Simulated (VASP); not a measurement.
NbSi, 2 atoms in the cell. Symmetry: Fm-3m, No. 225, cubic system. Conventional cell: a = 5.152 Å, b = 5.152 Å, c = 5.152 Å, α = 90.00°, β = 90.00°, γ = 90.00°. Within 3.4 Å of Nb (site symmetry m-3m) lie 6 Si at 2.58 Å. Si (site symmetry m-3m) has 6 Nb at 2.58 Å within 3.4 Å. 

* Program: VASP 6.6.1
* Task: single point
* Functional: PBE
* Potentials or basis: VASP PAW PBE potentials, release 64 (Nb_sv, Si)
* Cutoff: 500 eV
* k mesh: 6 × 6 × 6
* Occupations: gaussian, width 0.1 eV
* Spin: no spin polarisation
* Dipole correction: no
* Further INCAR settings: ALGO = Normal; EDIFF = 1e-06; NBANDS = 16

Potentials or basis: VASP PAW PBE potentials, release 64 (Nb_sv, Si).

Command:

```sh
$ cat potpaw_PBE.64/Nb_sv/POTCAR potpaw_PBE.64/Si/POTCAR > POTCAR
$ mpirun -np 1 vasp_std > vasp.out
```

Hardware: 1 thread of Intel Xeon 6975P-C, with other jobs on the host.

Question: Estimate the wall time of this run.

Answer: Wall time 9.5 s on 1 thread of Intel Xeon 6975P-C, on a shared host, peak memory 0.15 GiB. Counts: scf iterations 12, k points 16.
